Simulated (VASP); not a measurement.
# TaSi3 (Fm-3m) in VASP: notebook

TaSi3 is run at these levels: PBE; tasks: relaxation of cell and atoms, single point.

Everything below comes from runs of VASP 6.6.1. Logs are shortened: lines on timing, memory, paths and dates and some standing lists are left out, and cuts for length are marked.

## Step 1: The cell of the first run

It takes space group Fm-3m (No. 225, cubic). Conventional cell: a = 6.286 Å, b = 6.286 Å, c = 6.286 Å, α = 90.00°, β = 90.00°, γ = 90.00°. Within 3.6 Å of Ta (site symmetry m-3m) lie 14 Si at 2.72 to 3.14 Å. Si (site symmetry m-3m) has 8 Si at 2.72 Å and 6 Ta at 3.14 Å within 3.6 Å. Si (site symmetry -43m) has 4 Ta at 2.72 Å and 10 Si at 2.72 to 3.14 Å within 3.6 Å.

## Step 2: Relaxation of cell and atoms, PBE

File INCAR:

```
PREC = Accurate ; ENCUT = 500
EDIFF = 1E-7 ; ISMEAR = 0
SIGMA = 0.1 ; LREAL = F
LASPH = T ; NELM = 120
ALGO = Normal ; ISIF = 3
LWAVE = F ; LCHARG = F
GGA = PE ; IBRION = 2
NSW = 90 ; EDIFFG = -0.04
GGA_COMPAT = F ; NELMIN = 4
```

File KPOINTS:

```
regular mesh
0
Gamma
  6 6 6
```

File POSCAR:

```
TaSi3
1.0
    0.0000000000      3.1429738197      3.1429738197
    3.1429738197      0.0000000000      3.1429738197
    3.1429738197      3.1429738197      0.0000000000
Ta Si
1 3
Direct
    0.0000000000      0.0000000000      0.0000000000
    0.5000000000      0.5000000000      0.5000000000
    0.2500000000      0.2500000000      0.2500000000
    0.7500000000      0.7500000000      0.7500000000
```

Potentials or basis: VASP PAW PBE potentials, release 64 (Ta_pv, Si).

The run is started by

```
cat potpaw_PBE.64/Ta_pv/POTCAR potpaw_PBE.64/Si/POTCAR > POTCAR
mpirun -np 1 vasp_std > vasp.out
```

OUTCAR:

```text
PREC = Accurate
   ENCUT = 500
   EDIFF = 1E-7
   ISMEAR = 0
   LREAL = F
   LASPH = T
   NELM = 120
   ISIF = 3
   GGA = PE
   IBRION = 2
   NSW = 90
   EDIFFG = -0.04
   NELMIN = 4

 ion  position               nearest neighbor table
   1  0.000  0.000  0.000-   4 2.72   4 2.72   4 2.72   3 2.72   4 2.72   3 2.72   3 2.72   3 2.72
                             2 3.14   2 3.14   2 3.14   2 3.14   2 3.14   2 3.14
   2  0.500  0.500  0.500-   3 2.72   3 2.72   3 2.72   3 2.72   4 2.72   4 2.72   4 2.72   4 2.72
                             1 3.14   1 3.14   1 3.14   1 3.14   1 3.14   1 3.14
   3  0.250  0.250  0.250-   1 2.72   1 2.72   1 2.72   1 2.72   2 2.72   2 2.72   2 2.72   2 2.72
                             4 3.14   4 3.14   4 3.14   4 3.14   4 3.14   4 3.14
   4  0.750  0.750  0.750-   2 2.72   2 2.72   2 2.72   1 2.72   2 2.72   1 2.72   1 2.72   1 2.72
                             3 3.14   3 3.14   3 3.14   3 3.14   3 3.14   3 3.14

  LATTYP: Found a face centered cubic cell.
 ALAT       =     6.2859476394

  Lattice vectors:

 A1 = (   0.0000000000,   3.1429738197,   3.1429738197)
 A2 = (   3.1429738197,   0.0000000000,   3.1429738197)
 A3 = (   3.1429738197,   3.1429738197,   0.0000000000)

Analysis of symmetry for initial positions (statically):
=====================================================================
 Subroutine PRICEL returns:
 Original cell was already a primitive cell.

 Routine SETGRP: Setting up the symmetry group for a
 face centered cubic supercell.

 Subroutine GETGRP returns: Found 48 space group operations
 (whereof 48 operations were pure point group operations)
 out of a pool of 48 trial point group operations.

The static configuration has the point symmetry O_h .

Analysis of symmetry for dynamics (positions and initial velocities):
=====================================================================
 Subroutine PRICEL returns:
 Original cell was already a primitive cell.

 Routine SETGRP: Setting up the symmetry group for a
 face centered cubic supercell.

 Subroutine GETGRP returns: Found 48 space group operations
 (whereof 48 operations were pure point group operations)
 out of a pool of 48 trial point group operations.

The dynamic configuration has the point symmetry O_h .

 Subroutine INISYM returns: Found 48 space group operations
 (whereof 48 operations are pure point group operations),
 and found     1 'primitive' translations

----------------------------------------------------------------------------------------

                                     Primitive cell

  volume of cell :      62.0944

  direct lattice vectors                    reciprocal lattice vectors
     0.000000000  3.142973820  3.142973820    -0.159085003  0.159085003  0.159085003
     3.142973820  0.000000000  3.142973820     0.159085003 -0.159085003  0.159085003
     3.142973820  3.142973820  0.000000000     0.159085003  0.159085003 -0.159085003

  length of vectors
     4.444836202  4.444836202  4.444836202     0.275543308  0.275543308  0.275543308

  position of ions in fractional coordinates (direct lattice)
     0.000000000  0.000000000  0.000000000
     0.500000000  0.500000000  0.500000000
     0.250000000  0.250000000  0.250000000
     0.750000000  0.750000000  0.750000000

  ion indices of the primitive-cell ions
   primitive index   ion index
                 1           1
                 2           2
                 3           3
                 4           4

----------------------------------------------------------------------------------------

 KPOINTS: regular mesh

Automatic generation of k-mesh.
 Grid dimensions read from file:
 generate k-points for:    6    6    6

 Generating k-lattice:

  Cartesian coordinates                     Fractional coordinates (reciprocal lattice)
    -0.026514167  0.026514167  0.026514167     0.166666667  0.000000000  0.000000000
     0.026514167 -0.026514167  0.026514167     0.000000000  0.166666667  0.000000000
     0.026514167  0.026514167 -0.026514167     0.000000000  0.000000000  0.166666667

  Length of vectors
     0.045923885  0.045923885  0.045923885

  Shift w.r.t. Gamma in fractional coordinates (k-lattice)
     0.000000000  0.000000000  0.000000000

 Subroutine IBZKPT returns following result:
 ===========================================

 Found     16 irreducible k-points:

 Following reciprocal coordinates:
            Coordinates               Weight
  0.000000  0.000000  0.000000      1.000000
  0.166667  0.000000  0.000000      8.000000
  0.333333  0.000000  0.000000      8.000000
  0.500000  0.000000  0.000000      4.000000
  0.166667  0.166667  0.000000      6.000000
  0.333333  0.166667  0.000000     24.000000
[... 8 lines left out ...]
 -0.333333  0.333333  0.166667     24.000000
 -0.333333  0.500000  0.166667     12.000000
   k-points           NKPTS =     16   k-points in BZ     NKDIM =     16   number of bands    NBANDS=     15
   number of dos      NEDOS =    301   number of ions     NIONS =      4
   total plane-waves  NPLWV =  32768
   dimension x,y,z NGX =    32 NGY =   32 NGZ =   32
   dimension x,y,z NGXF=    64 NGYF=   64 NGZF=   64
   ions per type =               1   3
   NGX,Y,Z   is equivalent  to a cutoff of  11.97, 11.97, 11.97 a.u.
   NGXF,Y,Z  is equivalent  to a cutoff of  23.94, 23.94, 23.94 a.u.
 SYSTEM =  unknown system
   PREC   = accura    normal or accurate (medium, high low for compatibility)
   ISTART =      0    job   : 0-new  1-cont  2-samecut
   ICHARG =      2    charge: 1-file 2-atom 10-const
   ISPIN  =      1    spin polarized calculation?
   LNONCOLLINEAR =      F non collinear calculations
   LSORBIT =      F    spin-orbit coupling
   LASPH  =      T    aspherical Exc in radial PAW
   ENCUT  =  500.0 eV  36.75 Ry    6.06 a.u.   8.10  8.10  8.10*2*pi/ulx,y,z
   NELM   =    120;   NELMIN=  4; NELMDL= -5     # of ELM steps
   EDIFF  = 0.1E-06   stopping-criterion for ELM
   LREAL  =      F    real-space projection
   EDIFFG = -.4E-01   stopping-criterion for IOM
   NSW    =     90    number of steps for IOM
   IBRION =      2    ionic relax: 0-MD 1-quasi-New 2-CG
   NFREE  =      1    steps in history (QN), initial steepest desc. (CG)
   ISIF   =      3    stress and relaxation
   ISYM   =      2    0-nonsym 1-usesym 2-fastsym
   POTIM  = 0.5000    time-step for ionic-motion
   TEBEG  =    0.0;   TEEND  =   0.0 temperature during run
   PSTRESS=    0.0 pullay stress
   NELECT =      23.0000    total number of electrons
   NUPDOWN=      -1.0000    fix difference up-down
   EMIN   =  10.00;   EMAX   =-10.00  energy-range for DOS
   EFERMI =   0.00;   METHOD = LEGACY
   ISMEAR =     0;   SIGMA  =   0.10  broadening in eV -4-tet -1-fermi 0-gaus
   EFERMI_NEDOS =   21; number of points for ismear=-14 and -15
   IALGO  =     38    algorithm
   IMIX   =      4    mixing-type and parameters
     AMIX     =   0.40;   BMIX     =  1.00
     AMIX_MAG =   1.60;   BMIX_MAG =  1.00
  volume/ion in A,a.u.               =      15.52       104.76
  Fermi-wavevector in a.u.,A,eV,Ry     =   1.175709  2.221769 18.807235  1.382293
  Thomas-Fermi vector in A             =   2.312086
   LORBIT       =      0    0 simple, 1 ext, 2 COOP (PROOUT), +10 PAW based schemes
   GGA     = PE    functional components
   LHFCALC =     F    Hartree Fock is set to
   AEXX    =    0.0000 exact exchange contribution
   IVDW    =     0    specifies the selected vdW correction
   LEPSILON=     F    determine dielectric tensor
   LRPA    =     F    only Hartree local field effects (RPA)
 conjugate gradient relaxation of ions
 non-spin polarized calculation
 Gauss-broadening in eV      SIGMA  =   0.10
  energy-cutoff  :      500.00
  volume of cell :       62.09
 maximum number of plane-waves:      1591
   NGX = 17   NGY = 17   NGZ = 17

--------------------------------------- Ionic step        1  -------------------------------------------

 number of electron      22.9999995 magnetization

 Free energy of the ion-electron system (eV)
  ---------------------------------------------------
  ext. energy  EPLUGINS =         0.00000000
  ---------------------------------------------------
  free energy    TOTEN  =       -26.28429614 eV

  energy without entropy =      -26.25695249  energy(sigma->0) =      -26.27062431

------------------------ aborting loop because EDIFF is reached ----------------------------------------

  FORCE on cell =-STRESS in cart. coord.  units (eV):
  Direction    XX          YY          ZZ          XY          YZ          ZX
  --------------------------------------------------------------------------------------
  -------------------------------------------------------------------------------------
  Total       -0.6208738     -0.6208738     -0.6208738     -0.0000000     -0.0000000      0.0000000
  in kB      -16.0199685    -16.0199685    -16.0199685     -0.0000000     -0.0000000      0.0000000
  external PRESSURE =     -16.0199685 kB  Pullay stress =       0.0000000 kB

 VOLUME and BASIS-vectors are now :
 -----------------------------------------------------------------------------
  energy-cutoff  :      500.00
  volume of cell :       62.09
      direct lattice vectors                 reciprocal lattice vectors
     0.000000000  3.142973820  3.142973820    -0.159085003  0.159085003  0.159085003
     3.142973820  0.000000000  3.142973820     0.159085003 -0.159085003  0.159085003
     3.142973820  3.142973820  0.000000000     0.159085003  0.159085003 -0.159085003
[... 39 lines left out ...]
 POSITION                                       TOTAL-FORCE (eV/Angst)
 -----------------------------------------------------------------------------------
      3.11944     -0.00000      3.11944         0.000000      0.000000     -0.000000
      3.11944      3.11944      3.11944         0.000000      0.000000     -0.000000
      1.55972      1.55972      1.55972         0.000000      0.000000      0.000000
      4.67916      4.67916      4.67916        -0.000000     -0.000000     -0.000000
 -----------------------------------------------------------------------------------
    total drift:                                0.000000     -0.000000      0.000000

  FREE ENERGIE OF THE ION-ELECTRON SYSTEM (eV)
  ---------------------------------------------------
  free  energy   TOTEN  =       -26.2870193085 eV

  energy  without entropy=      -26.2623408600  energy(sigma->0) =      -26.27468008

--------------------------------------- Ionic step        3  -------------------------------------------

 number of electron      22.9999998 magnetization

 Free energy of the ion-electron system (eV)
  ---------------------------------------------------
  ext. energy  EPLUGINS =         0.00000000
  ---------------------------------------------------
  free energy    TOTEN  =       -26.28869018 eV

  energy without entropy =      -26.26292532  energy(sigma->0) =      -26.27580775

 E-fermi :   8.8343     XC(G=0): -11.6149

 val. band max:        8.8325107495   @ k =  -0.3333   0.1667   0.0000
 cond. band min:       8.9004671379   @ k =   0.3333   0.1667   0.0000
 fundamental gap:      0.0679563884
 Fermi energy:         8.8343269441

 k-point     1 :       0.0000    0.0000    0.0000
  band No.  band energies     occupation
      1     -25.3839      2.00000
      2     -25.3839      2.00000
      3     -25.3839      2.00000
      4      -4.2820      2.00000
      5       4.4774      2.00000
      6       4.4774      2.00000
      7       4.4774      2.00000
      8       5.0518      2.00000
      9       6.9582      2.00000
     10       6.9582      2.00000
     11       6.9582      2.00000
     12       7.3197      2.00000
     13       7.7886      2.00000
     14       7.7886      2.00000
     15      11.6424      0.00000
[... 290 lines left out ...]
 POSITION                                       TOTAL-FORCE (eV/Angst)
 -----------------------------------------------------------------------------------
      0.00000      0.00000      0.00000         0.000000      0.000000      0.000000
      3.12832      3.12832      3.12832         0.000000      0.000000      0.000000
      1.56416      1.56416      1.56416         0.000000      0.000000     -0.000000
      4.69248      4.69248      4.69248        -0.000000     -0.000000     -0.000000
 -----------------------------------------------------------------------------------
    total drift:                                0.000000     -0.000000      0.000000

  FREE ENERGIE OF THE ION-ELECTRON SYSTEM (eV)
  ---------------------------------------------------
  free  energy   TOTEN  =       -26.2886901772 eV

  energy  without entropy=      -26.2629253209  energy(sigma->0) =      -26.27580775

 reached required accuracy - stopping structural energy minimisation
```

Wall time 72 s (1 thread of Intel Xeon 8259CL, shared host); peak memory 0.19 GiB.

What came out:

| Property | Result |
| --- | --- |
| Free energy | -26.2887 eV |
| Relaxed volume | 15.31 Å³/atom |
| Relaxed cell | a = 4.424 Å, b = 4.424 Å, c = 4.424 Å, α = 60.00°, β = 60.00°, γ = 60.00° |
| Space group after relaxing (to 0.05 Å) | Fm-3m (No. 225) |
| Energy gained by relaxing | 1.1 meV/atom |
| Ionic steps | 3 |
| Pressure after relaxing | 0.0 GPa |

Step by step:
```
step  energy change (eV)  largest force (eV/Å)  pressure (GPa)  volume (Å³)
   1              0.0000                0.0000           -1.60        62.09
   2             -0.0027                0.0000            1.04        60.71
   3             -0.0044                0.0000            0.00        61.23
```

Final structure:
```
CELL_PARAMETERS angstrom
0.00000 3.12832 3.12832
3.12832 0.00000 3.12832
3.12832 3.12832 0.00000
ATOMIC_POSITIONS crystal
Ta 0.00000 0.00000 0.00000
Si 0.50000 0.50000 0.50000
Si 0.25000 0.25000 0.25000
Si 0.75000 0.75000 0.75000
```

Caveat: spin-orbit coupling is left out, which moves the levels of the heavy elements.

## Step 3: Single point, PBE

This run uses another cell than the first one, of 15.33 Å³/atom, 0.988 times its volume.

File INCAR:

```
PREC = Accurate
ENCUT = 500
EDIFF = 1E-6
ISMEAR = 0
SIGMA = 0.1
LREAL = False
LASPH = True
NELM = 120
ALGO = Normal
ISIF = 2
LWAVE = False
LCHARG = True
GGA = PE
LELF = True
LVHAR = True
NBANDS = 20
GGA_COMPAT = False
```

File KPOINTS:

```
Automatic mesh
0
Gamma
  12 12 12
```

File POSCAR:

```
TaSi3
1.0
    0.0000000000      3.1299313116      3.1299313116
    3.1299313116      0.0000000000      3.1299313116
    3.1299313116      3.1299313116      0.0000000000
Ta Si
1 3
Direct
    0.0000000000      0.0000000000      0.0000000000
    0.5000000000      0.5000000000      0.5000000000
    0.2500000000      0.2500000000      0.2500000000
    0.7500000000      0.7500000000      0.7500000000
```

Potentials or basis: VASP PAW PBE potentials, release 64 (Ta_pv, Si).

The run is started by

```
cat potpaw_PBE.64/Ta_pv/POTCAR potpaw_PBE.64/Si/POTCAR > POTCAR
mpirun -np 1 vasp_std > vasp.out
```

Run time: 80 s. Hardware: 1 thread of Intel Xeon 8259CL, shared host; peak memory 0.22 GiB.

Results (log left out):

* Free energy: -26.2453 eV
* Pressure: 0.0 GPa

Levels at points of the mesh, in eV from the Fermi level:
```
           k point  band 9  band 10  band 11  band 12  band 13  band 14
(0.00, 0.00, 0.00)   -1.88    -1.88    -1.88    -1.53    -1.06    -1.06
(0.50, 0.00, 0.00)   -2.21    -1.55    -1.55    -0.55    -0.55     3.95
(0.50, 0.50, 0.00)   -3.39    -0.54    -0.54     0.40     2.32     4.49
```

Caveat: spin-orbit coupling is left out, which moves the levels of the heavy elements.

## Step 4: Single point, PBE

File INCAR:

```
SYSTEM = TaSi3
  ALGO = Normal
  EDIFF = 1E-6
  ENCUT = 500
  GGA = PE
  GGA_COMPAT = .False.
  ISIF = 2
  ISMEAR = 0
  LASPH = .True.
  LCHARG = .False.
  LREAL = .False.
  LWAVE = .False.
  NBANDS = 33
  NELM = 120
  PREC = Accurate
  SIGMA = 0.1
```

File KPOINTS:

```
k-points
0
Gamma
  6 6 6
  0 0 0
```

File POSCAR:

```
TaSi3
1.0
    0.0000000000     -3.1299313116     -3.1299313116
   -3.1299313116      0.0000000000     -3.1299313116
    3.1299313116      3.1299313116     -6.2598626233
Ta Si
2 6
Direct
    0.5000000000      0.5000000000      0.5000000000
    1.0000000000      0.0000000000      0.0000000000
    0.2500000000      0.2500000000      0.2500000000
    0.7500000000      0.7500000000      0.7500000000
    0.6250000000      0.6250000000      0.1250000000
    0.1250000000      0.1250000000      0.6250000000
    0.8750000000      0.8750000000      0.3750000000
    0.3750000000      0.3750000000      0.8750000000
```

The run is started by

```
cat potpaw_PBE.64/Ta_pv/POTCAR potpaw_PBE.64/Si/POTCAR > POTCAR
mpirun -np 1 vasp_std > vasp.out
```

Wall time 1.9 min (1 thread of Intel Xeon 8259CL, shared host); peak memory 0.28 GiB.

The run converged, but its numbers aren't listed here, since they failed a check.

Caveat: the result breaks the symmetry of the cell; spin-orbit coupling is left out, which moves the levels of the heavy elements.
